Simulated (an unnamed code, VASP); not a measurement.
# Hg in VASP and in the unnamed code

```xyz
1
Lattice="-1.8767 1.8767 1.9168 1.8767 -1.8767 1.9168 1.8767 1.8767 -1.9168" Properties=species:S:1:pos:R:3 pbc="T T T"
Hg    0.0000    0.0000    1.9168
```

Alike in both runs: functional BLYP; k mesh 7 × 7 × 7; occupations methfessel-paxton of order 1, width 0.1 eV; non-collinear spin, spin-orbit coupling.

```csv
,VASP,unnamed code
version,VASP 6.6.1,unnamed code
potentials or method,"VASP PAW PBE potentials, release 64 (Hg_sv_GW)",unnamed-code PAW
plane-wave cutoff (eV),550,420
valence electrons in the cell,20,20
task,single point,electrostatic potential
```

```tsv
	VASP	unnamed code	unnamed code less VASP
pressure (GPa)	3.6	4.2	+0.62
traceless stress, the component that is largest in VASP (GPa)	-0.07	-0.08	-0.003
```

VASP's potentials were made for PBE, not for BLYP. With one functional, cell and mesh, what is left measures potentials, basis and numerics.

Run times:

- unnamed code: 5.8 s of wall time on 1 thread of an Intel Xeon at 2.3 GHz, started by `dft run input.yaml --threads 1 --pin off --max-ram 3584MiB --backend cpu --events-out ev --progress --plain --runs-dir out`.

Each run was timed once on a host shared with other jobs, which can slow it. A run may also have computed things that aren't shown. The unnamed code was a development build.
